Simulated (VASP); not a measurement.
# B33P32 (a cell with a defect) in VASP: single point with LDA

Aim: the single point of B33P32 (a cell with a defect) with LDA.

All numbers are computed with VASP 6.6.1; they aren't measurements. Logs are shortened: lines on timing, memory, paths and dates and some standing lists are left out, and cuts for length are marked.

### 1 The cell of the first run

The cell holds a defect, 65 atoms: a = 9.040 Å, b = 9.040 Å, c = 9.040 Å, α = 90.00°, β = 90.00°, γ = 90.00°.

### 2 Single point, LDA, collinear spin

Input file INCAR:

```
  PREC = Accurate
  ENCUT = 420
  EDIFF = 1E-6
  ISMEAR = -1
  SIGMA = 0.05
  LREAL = Auto
  LASPH = T
  NELM = 200
  ALGO = Normal
  ISIF = 2
  LWAVE = F
  LCHARG = F
  ISPIN = 2
  MAGMOM = 0 0 0 0 0 0 0 0.167 0 0 0 0 0 0 0 0 0 0 0 0 0 0 0 0 0 0 0 0 0 0 0 0 0.167 0 0 0 0 0 0 0 0.167 0 0.167 0 0 0 0 0 0 0 0 0.167 0 0 0 0 0 0 0 0 0 0.167 0 0 0
  LORBIT = 11
  GGA = CA
  NELECT = 257.0
  ISYM = 0
  NBANDS = 172
  GGA_COMPAT = F
```

Input file KPOINTS:

```
Automatic mesh
0
Gamma
  1 1 1
  0.25 0.25 0.25
```

Input file POSCAR:

```
B33P32
1.0
    9.0403780000      0.0000000000      0.0000000000
    0.0000000000      9.0403780000      0.0000000000
    0.0000000000      0.0000000000      9.0403780000
B P
33 32
Direct
    0.9972890000      0.9990370000      0.0004850000
    0.9976150000      0.9971790000      0.5006890000
    0.9971090000      0.4983930000      0.0025120000
    0.0016160000      0.4956540000      0.5037200000
    0.4958810000      0.9995200000      0.9995450000
    0.4967670000      0.9995680000      0.5005950000
    0.4966340000      0.4986200000      0.9997790000
    0.4974840000      0.5028740000      0.4971080000
    0.2466730000      0.2484180000      0.0002510000
    0.2487040000      0.2487210000      0.5005710000
    0.2463710000      0.7494570000      0.9999870000
    0.2465100000      0.7489510000      0.5007730000
    0.7470240000      0.2487000000      0.0022600000
    0.7506990000      0.2431790000      0.5042070000
    0.7472310000      0.7489610000      0.0000770000
    0.7437530000      0.7485450000      0.4973520000
    0.2459880000      0.9994820000      0.2494510000
    0.2469020000      0.9990520000      0.7508020000
    0.2461980000      0.4986580000      0.2502370000
    0.2489610000      0.4983810000      0.7506180000
    0.7470520000      0.9995670000      0.2503450000
    0.7471490000      0.9972010000      0.7511400000
    0.7436040000      0.5027600000      0.2509760000
    0.7501910000      0.4956670000      0.7550830000
    0.9976170000      0.2480760000      0.2528250000
    0.9979500000      0.2479160000      0.7514610000
    0.9974620000      0.7523220000      0.2473080000
    0.9982140000      0.7469380000      0.7517400000
    0.4928150000      0.2478390000      0.2464010000
    0.4992620000      0.2480730000      0.7511410000
    0.4944630000      0.7517630000      0.2480020000
    0.4936980000      0.7523220000      0.7510000000
    0.6719940000      0.5701150000      0.4253990000
    0.1216310000      0.1246750000      0.1255480000
    0.1228590000      0.1239050000      0.6266510000
    0.1223680000      0.6245300000      0.1256370000
    0.1246130000      0.6239520000      0.6273230000
    0.6225490000      0.1234130000      0.1251340000
    0.6227810000      0.1214690000      0.6273980000
    0.6191450000      0.6273440000      0.1229790000
    0.6246350000      0.6223740000      0.6379630000
    0.3704310000      0.3755120000      0.1240370000
    0.3750520000      0.3729160000      0.6268140000
    0.3703510000      0.8762210000      0.1238830000
    0.3709750000      0.8757230000      0.6245650000
    0.8733570000      0.3728800000      0.1285540000
    0.8736900000      0.3726040000      0.6271720000
    0.8710680000      0.8757120000      0.1245790000
    0.8740730000      0.8719330000      0.6275880000
    0.3715390000      0.1234050000      0.3761060000
    0.3719730000      0.1246830000      0.8751490000
    0.3694070000      0.6274090000      0.3726900000
    0.3719940000      0.6245370000      0.8759500000
    0.8739010000      0.1214540000      0.3763150000
    0.8731730000      0.1238980000      0.8763970000
    0.8844670000      0.6222900000      0.3781880000
    0.8738230000      0.6239540000      0.8781540000
    0.1244050000      0.3729350000      0.3762610000
    0.1226900000      0.3735080000      0.8762230000
    0.1228440000      0.8744040000      0.3762670000
    0.1222810000      0.8745550000      0.8758170000
    0.6242300000      0.3596530000      0.3777280000
    0.6227220000      0.3729110000      0.8779340000
    0.6193900000      0.8769750000      0.3729370000
    0.6226960000      0.8744250000      0.8763720000
```

Potentials or basis: VASP PAW LDA potentials, release 64 (B, P).

Command:

```console
$ cat potpaw_LDA.64/B/POTCAR potpaw_LDA.64/P/POTCAR > POTCAR
$ mpirun -np 1 vasp_std > vasp.out
```

OUTCAR:

```text
PREC = Accurate
   ENCUT = 420
   EDIFF = 1E-6
   ISMEAR = -1
   LREAL = Auto
   LASPH = T
   NELM = 200
   ISIF = 2
   ISPIN = 2
   LORBIT = 11
   GGA = CA
   NELECT = 257.0
   ISYM = 0

 ion  position               nearest neighbor table
   1  0.997  0.999  0.000-  55 1.95  48 1.95  61 1.95  34 1.96
   2  0.998  0.997  0.501-  54 1.94  60 1.94  49 1.96  35 1.97
   3  0.997  0.498  0.003-  57 1.95  36 1.95  46 1.96  59 1.97
   4  0.002  0.496  0.504-  56 1.93  58 1.95  47 1.95  37 1.96
   5  0.496  1.000  1.000-  44 1.95  51 1.95  65 1.96  38 1.96
   6  0.497  1.000  0.501-  64 1.95  50 1.95  45 1.95  39 1.96
   7  0.497  0.499  1.000-  42 1.95  63 1.95  53 1.95  40 1.95
   8  0.497  0.503  0.497-  33 1.81  52 1.97  43 2.00  41 2.03  62 2.04
   9  0.247  0.248  0.000-  59 1.95  34 1.95  51 1.95  42 1.96
  10  0.249  0.249  0.501-  50 1.94  58 1.95  35 1.97  43 1.97
  11  0.246  0.749  1.000-  61 1.95  53 1.96  36 1.96  44 1.96
  12  0.247  0.749  0.501-  52 1.94  37 1.95  60 1.95  45 1.96
  13  0.747  0.249  0.002-  38 1.95  63 1.95  55 1.97  46 1.97
  14  0.751  0.243  0.504-  62 1.93  54 1.95  39 1.95  47 1.96
  15  0.747  0.749  0.000-  40 1.95  57 1.95  65 1.95  48 1.96
  16  0.744  0.749  0.497-  33 1.86  64 1.97  49 2.00  41 2.02  56 2.02
  17  0.246  0.999  0.249-  44 1.95  34 1.95  60 1.96  50 1.96
  18  0.247  0.999  0.751-  35 1.95  45 1.95  61 1.95  51 1.96
  19  0.246  0.499  0.250-  58 1.95  42 1.95  36 1.95  52 1.95
  20  0.249  0.498  0.751-  37 1.95  53 1.95  43 1.96  59 1.97
  21  0.747  1.000  0.250-  64 1.95  38 1.95  48 1.95  54 1.96
  22  0.747  0.997  0.751-  39 1.94  65 1.94  49 1.96  55 1.97
  23  0.744  0.503  0.251-  33 1.81  40 1.97  46 1.99  56 2.03  62 2.04
  24  0.750  0.496  0.755-  41 1.93  63 1.95  47 1.95  57 1.96
  25  0.998  0.248  0.253-  46 1.95  54 1.95  34 1.96  58 1.96
  26  0.998  0.248  0.751-  47 1.95  35 1.95  55 1.95  59 1.96
  27  0.997  0.752  0.247-  48 1.94  36 1.95  56 1.96  60 1.97
  28  0.998  0.747  0.752-  49 1.95  57 1.95  37 1.95  61 1.96
  29  0.493  0.248  0.246-  42 1.94  50 1.96  38 1.96  62 1.96
  30  0.499  0.248  0.751-  43 1.95  39 1.95  51 1.96  63 1.96
  31  0.494  0.752  0.248-  44 1.95  52 1.95  40 1.95  64 1.96
  32  0.494  0.752  0.751-  45 1.94  53 1.95  41 1.96  65 1.97
  33  0.672  0.570  0.425-  23 1.81   8 1.81  16 1.86  62 2.00  56 2.02  41 2.02
  34  0.122  0.125  0.126-  17 1.95   9 1.95  25 1.96   1 1.96
  35  0.123  0.124  0.627-  18 1.95  26 1.95  10 1.97   2 1.97
  36  0.122  0.625  0.126-  19 1.95  27 1.95   3 1.95  11 1.96
  37  0.125  0.624  0.627-  20 1.95  12 1.95  28 1.95   4 1.96
  38  0.623  0.123  0.125-  13 1.95  21 1.95  29 1.96   5 1.96
  39  0.623  0.121  0.627-  22 1.94  14 1.95  30 1.95   6 1.96
  40  0.619  0.627  0.123-  15 1.95  31 1.95   7 1.95  23 1.97
  41  0.625  0.622  0.638-  24 1.93  32 1.96  16 2.02  33 2.02   8 2.03
  42  0.370  0.376  0.124-  29 1.94   7 1.95  19 1.95   9 1.96
  43  0.375  0.373  0.627-  30 1.95  20 1.96  10 1.97   8 2.00
  44  0.370  0.876  0.124-  31 1.95   5 1.95  17 1.95  11 1.96
  45  0.371  0.876  0.625-  32 1.94   6 1.95  18 1.95  12 1.96
  46  0.873  0.373  0.129-  25 1.95   3 1.96  13 1.97  23 1.99
  47  0.874  0.373  0.627-  26 1.95   4 1.95  24 1.95  14 1.96
  48  0.871  0.876  0.125-  27 1.94  21 1.95   1 1.95  15 1.96
  49  0.874  0.872  0.628-  28 1.95   2 1.96  22 1.96  16 2.00
  50  0.372  0.123  0.376-  10 1.94   6 1.95  29 1.96  17 1.96
  51  0.372  0.125  0.875-   5 1.95   9 1.95  30 1.96  18 1.96
  52  0.369  0.627  0.373-  12 1.94  31 1.95  19 1.95   8 1.97
  53  0.372  0.625  0.876-   7 1.95  32 1.95  20 1.95  11 1.96
  54  0.874  0.121  0.376-   2 1.94  14 1.95  25 1.95  21 1.96
  55  0.873  0.124  0.876-   1 1.95  26 1.95  13 1.97  22 1.97
  56  0.884  0.622  0.378-   4 1.93  27 1.96  16 2.02  33 2.02  23 2.03
  57  0.874  0.624  0.878-   3 1.95  15 1.95  28 1.95  24 1.96
  58  0.124  0.373  0.376-  10 1.95   4 1.95  19 1.95  25 1.96
  59  0.123  0.374  0.876-   9 1.95  26 1.96  20 1.97   3 1.97
  60  0.123  0.874  0.376-   2 1.94  12 1.95  17 1.96  27 1.97
  61  0.122  0.875  0.876-  11 1.95  18 1.95   1 1.95  28 1.96
  62  0.624  0.360  0.378-  14 1.93  29 1.96  33 2.00  23 2.04   8 2.04
  63  0.623  0.373  0.878-  13 1.95  24 1.95   7 1.95  30 1.96
  64  0.619  0.877  0.373-  21 1.95   6 1.95  31 1.96  16 1.97
  65  0.623  0.874  0.876-  22 1.94  15 1.95   5 1.96  32 1.97

IMPORTANT INFORMATION: All symmetrisations will be switched off!
NOSYMM: (Re-)initialisation of all symmetry stuff for point group C_1.

----------------------------------------------------------------------------------------

                                     Primitive cell

  volume of cell :     738.8559

[... 202 lines left out ...]
   TEBEG  =    0.0;   TEEND  =   0.0 temperature during run
   PSTRESS=    0.0 pullay stress
   NELECT =     257.0000    total number of electrons
   NUPDOWN=      -1.0000    fix difference up-down
   EMIN   =  10.00;   EMAX   =-10.00  energy-range for DOS
   EFERMI =   0.00;   METHOD = LEGACY
   ISMEAR =    -1;   SIGMA  =   0.05  broadening in eV -4-tet -1-fermi 0-gaus
   EFERMI_NEDOS =   21; number of points for ismear=-14 and -15
   IALGO  =     38    algorithm
   IMIX   =      4    mixing-type and parameters
     AMIX     =   0.40;   BMIX     =  1.00
     AMIX_MAG =   1.60;   BMIX_MAG =  1.00
  volume/ion in A,a.u.               =      11.37        76.71
  Fermi-wavevector in a.u.,A,eV,Ry     =   1.151329  2.175696 18.035304  1.325557
  Thomas-Fermi vector in A             =   2.287987
   LORBIT       =     11    0 simple, 1 ext, 2 COOP (PROOUT), +10 PAW based schemes
   GGA     = CA    functional components
   LHFCALC =     F    Hartree Fock is set to
   AEXX    =    0.0000 exact exchange contribution
   IVDW    =     0    specifies the selected vdW correction
   LEPSILON=     F    determine dielectric tensor
   LRPA    =     F    only Hartree local field effects (RPA)
 spin polarized calculation
  energy-cutoff  :      420.00
  volume of cell :      738.86
 maximum number of plane-waves:     14441
   NGX = 31   NGY = 31   NGZ = 31

 number of electron     257.0000020 magnetization       0.3329903

 Free energy of the ion-electron system (eV)
  ---------------------------------------------------
  ext. energy  EPLUGINS =         0.00000000
  ---------------------------------------------------
  free energy    TOTEN  =      -478.64806786 eV

  energy without entropy =     -478.60649249  energy(sigma->0) =     -478.62728018

 E-fermi :   7.6641     XC(G=0): -11.1577

 val. band max:        7.5666350405   @ k =   0.2500   0.2500   0.2500
 cond. band min:       7.6743291671   @ k =  -0.2500  -0.2500   0.2500
 fundamental gap:      0.1076941265
 Fermi energy:         7.6640555133

 spin component 1

 k-point     1 :       0.2500    0.2500    0.2500
  band No.  band energies     occupation
      1      -8.1268      1.00000
      2      -7.2657      1.00000
      3      -6.9118      1.00000
      4      -6.8189      1.00000
      5      -6.3547      1.00000
      6      -6.1708      1.00000
[... 561 lines left out ...]
    139      10.6617      0.00000
    140      10.6694      0.00000
 Fermi energy:         7.6640555133

 spin component 2

 k-point     1 :       0.2500    0.2500    0.2500
  band No.  band energies     occupation
      1      -8.0968      1.00000
      2      -7.2567      1.00000
      3      -6.9062      1.00000
      4      -6.8140      1.00000
      5      -6.3484      1.00000
      6      -6.1663      1.00000
[... 561 lines left out ...]
    139      10.6665      0.00000
    140      10.6740      0.00000
 [bands above 140 left out]

------------------------ aborting loop because EDIFF is reached ----------------------------------------

  FORCE on cell =-STRESS in cart. coord.  units (eV):
  Direction    XX          YY          ZZ          XY          YZ          ZX
  --------------------------------------------------------------------------------------
  -------------------------------------------------------------------------------------
  Total      -35.0387194    -34.9325945    -35.0393576     -4.9525262     -4.9526744      3.5481880
  in kB      -75.9799561    -75.7498288    -75.9813400    -10.7393401    -10.7396615      7.6940931
  external PRESSURE =     -75.9037083 kB  Pullay stress =       0.0000000 kB

 VOLUME and BASIS-vectors are now :
 -----------------------------------------------------------------------------
  energy-cutoff  :      420.00
  volume of cell :      738.86
      direct lattice vectors                 reciprocal lattice vectors
     9.040378000  0.000000000  0.000000000     0.110614844  0.000000000  0.000000000
     0.000000000  9.040378000  0.000000000     0.000000000  0.110614844  0.000000000
     0.000000000  0.000000000  9.040378000     0.000000000  0.000000000  0.110614844

 POSITION                                       TOTAL-FORCE (eV/Angst)
 -----------------------------------------------------------------------------------
      9.01587      9.03167      0.00438         0.045058      0.050334      0.052288
      9.01882      9.01488      4.52642         0.035243      0.029456      0.099494
      9.01424      4.50566      0.02271         0.061438      0.106392      0.034891
      0.01461      4.48090      4.55382         0.047159      0.061973      0.073440
      4.48295      9.03604      9.03626         0.095642      0.038687      0.055939
      4.49096      9.03647      4.52557         0.056529      0.031256      0.069555
[... 57 lines left out ...]
      5.59952      7.92819      3.37149        -0.046105     -0.041905     -0.045135
      5.62941      7.90513      7.92273        -0.125197     -0.048313     -0.069900
 -----------------------------------------------------------------------------------
    total drift:                               -0.020838     -0.010335      0.013113

  FREE ENERGIE OF THE ION-ELECTRON SYSTEM (eV)
  ---------------------------------------------------
  free  energy   TOTEN  =      -478.6480678631 eV

  energy  without entropy=     -478.6064924921  energy(sigma->0) =     -478.62728018

 total charge

# of ion       s       p       d       tot
------------------------------------------
    1        0.663   1.294   0.000   1.957
    2        0.663   1.287   0.000   1.950
    3        0.662   1.284   0.000   1.945
    4        0.667   1.301   0.000   1.967
    5        0.663   1.288   0.000   1.951
    6        0.664   1.296   0.000   1.960
[... 57 lines left out ...]
   64        0.998   1.571   0.000   2.568
   65        0.994   1.578   0.000   2.571
--------------------------------------------------
tot         53.680  92.755   0.000 146.436

 magnetization (x)

# of ion       s       p       d       tot
------------------------------------------
    1        0.000   0.000   0.000   0.000
    2        0.000   0.001   0.000   0.001
    3        0.000   0.001   0.000   0.001
    4        0.001   0.001   0.000   0.002
    5        0.000   0.000   0.000   0.000
    6        0.000   0.001   0.000   0.002
[... 57 lines left out ...]
   64        0.001   0.006   0.000   0.007
   65        0.000   0.001   0.000   0.001
--------------------------------------------------
tot          0.028   0.141   0.000   0.169
```

Wall time 37 min (1 thread of Intel Xeon 8259CL, shared host); peak memory 0.71 GiB.

Results:

```yaml
Free_energy: -478.6481 eV
Largest_force: 0.189 eV/Å
Net_moment: 0.33 μB per cell
Site_moments: B +0.00, +0.08 (each value once); P +0.00, +0.01 (each value once) μB
Valence_electrons_inside_the_program's_atomic_spheres: B 1.96, 1.95, 1.97, 1.93, 1.92, 1.94, 1.85 (each value once); P 2.57, 2.58, 2.54, 2.55, 2.53 (each value once)
```

Forces on the atoms (eV/Å):
```
B    0.045  0.050  0.052
B    0.035  0.029  0.099
B    0.061  0.106  0.035
B    0.047  0.062  0.073
B    0.096  0.039  0.056
B    0.057  0.031  0.070
B    0.054  0.087  0.036
B    0.100  0.027 -0.088
B    0.046  0.073  0.042
B    0.053  0.054  0.072
B    0.055  0.103  0.051
B    0.043  0.082  0.068
B    0.077  0.053  0.050
B    0.016  0.086  0.016
B    0.068  0.080  0.042
B   -0.057 -0.124 -0.065
B    0.059  0.041  0.093
B    0.056  0.049  0.046
B    0.042  0.085  0.051
B    0.037  0.108  0.061
B    0.072  0.031  0.054
B    0.102  0.027  0.035
B   -0.085  0.033  0.097
B    0.073  0.062  0.053
B    0.057  0.052  0.044
B    0.063  0.057  0.065
B    0.050  0.076  0.050
B    0.039  0.059  0.039
B    0.081  0.022  0.079
B    0.047  0.054  0.054
B    0.052  0.032  0.051
B    0.051  0.078  0.054
B    0.108  0.103  0.114
P   -0.030 -0.061 -0.040
P   -0.059 -0.049 -0.055
P   -0.027 -0.125 -0.074
P   -0.048 -0.104 -0.058
P   -0.137 -0.006 -0.046
P   -0.068 -0.032 -0.049
P   -0.071 -0.066 -0.084
P    0.069 -0.098 -0.129
P   -0.026 -0.069 -0.031
P   -0.060 -0.073 -0.022
P   -0.059 -0.069 -0.057
P   -0.051 -0.071 -0.040
P   -0.032 -0.074 -0.060
P   -0.047 -0.033 -0.038
P   -0.049 -0.070 -0.058
P   -0.054 -0.043 -0.049
P   -0.041 -0.006 -0.137
P   -0.040 -0.060 -0.026
P   -0.077 -0.072 -0.072
P   -0.064 -0.127 -0.030
P   -0.054 -0.032 -0.067
P   -0.065 -0.050 -0.058
P   -0.135 -0.092  0.071
P   -0.067 -0.104 -0.048
P   -0.038 -0.066 -0.058
P   -0.053 -0.073 -0.053
P   -0.073 -0.047 -0.127
P   -0.071 -0.052 -0.068
P    0.058  0.169  0.062
P   -0.060 -0.060 -0.039
P   -0.046 -0.042 -0.045
P   -0.125 -0.048 -0.070
```

Caveat: the cell carries a net charge on a neutralising background, which shifts energy and pressure; the cell is charged against a uniform background, so pressure and absolute levels hang on convention.
